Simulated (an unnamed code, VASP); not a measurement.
## Two plane-wave programs on NiSO

INCAR

```
  PREC = Accurate
  ENCUT = 520
  EDIFF = 1E-6
  ISMEAR = -1
  SIGMA = 0.02
  LREAL = F
  LASPH = T
  NELM = 100
  ALGO = Normal
  ISIF = 2
  LWAVE = F
  LCHARG = T
  LDIPOL = T
  IDIPOL = 3
  DIPOL = 0.5 0.5 0.313
  GGA = PE
  LELF = T
  LVHAR = T
  LVACPOTAV = T
  NBANDS = 18
```

Contents of KPOINTS:

```
regular mesh
0
Gamma
  12 12 1
```

Contents of POSCAR:

```
NiSO
1.0
    3.0482173009      0.0000000000      0.0000000000
   -1.5241086505      2.6398336188      0.0000000000
    0.0000000000      0.0000000000     28.7292417592
Ni O S
1 1 1
Direct
    0.0000000000      0.0000000000      0.3174683173
    0.3333333333      0.6666666667      0.3483859045
    0.6666666667      0.3333333333      0.2739547793
```

Input for the unnamed code:

```yaml
crystal:
  lattice:
    - [3.0482173009, 0.0, 0.0]
    - [-1.5241086505, 2.6398336188, 0.0]
    - [0.0, 0.0, 28.7292417592]
  atoms:
    - { symbol: Ni, position: [0.0, 0.0, 0.3174683173] }
    - { symbol: O, position: [0.3333333333, 0.6666666667, 0.3483859045] }
    - { symbol: S, position: [0.6666666667, 0.3333333333, 0.2739547793] }
  periodic: [true, true, false]
kpoints:
  mp_grid: { grid: [12, 12, 1] }
  band_path:
    path:
      - [0, 0, 0]
      - [0.5, 0, 0]
      - [0.3333333333333, 0.3333333333333, 0]
      - [0, 0, 0]
    npoints: 10
hamiltonian:
  xc: pbe
scf:
  occupations: { method: fermi_dirac, width: 0.02 }
  n_extra_bands: 4
output:
  forces: true
  stress: true
  eigenvalues: true
```

Alike in both runs: task single point; functional PBE; k mesh 12 × 12 × 1; occupations fermi-dirac, width 0.02 eV; no spin polarisation.

|  | VASP | unnamed code |
| --- | --- | --- |
| version | VASP 6.6.1 | unnamed code |
| potentials or method | VASP PAW PBE potentials, release 64 (Ni, O, S) | plane waves, PAW |
| plane-wave cutoff (eV) | 520 | 420 |
| valence electrons in the cell | 22 | 30 |

```csv
,VASP,unnamed code,unnamed code less VASP
rms of the force components (eV/Å),0.135,0.130,-0.0042
```

Atom by atom the forces differ by 0.006 eV/Å (rms over components). VASP's potentials hold 22 valence electrons a cell and the unnamed code's 30, so a difference there can come from the potentials and not from the codes.

Time and hardware:

|  | unnamed code | VASP |
| --- | --- | --- |
| wall time | 6.7 s | not given |
| run on | 4 threads | 1 core |
| processor | Intel Xeon Platinum 8259CL (Skylake/Cascade Lake) | Intel Xeon 6975P-C (Granite Rapids) |
| launch command | `dft run input.yaml --threads 4 --pin off --max-ram 5529MiB --backend cpu --events-out ev --progress --plain --runs-dir out` | `mpirun -np 1 vasp_std > vasp.out` |

Each run was timed once on a shared host, so it is rough. A run may also have computed things that aren't shown. The unnamed code was a development build.
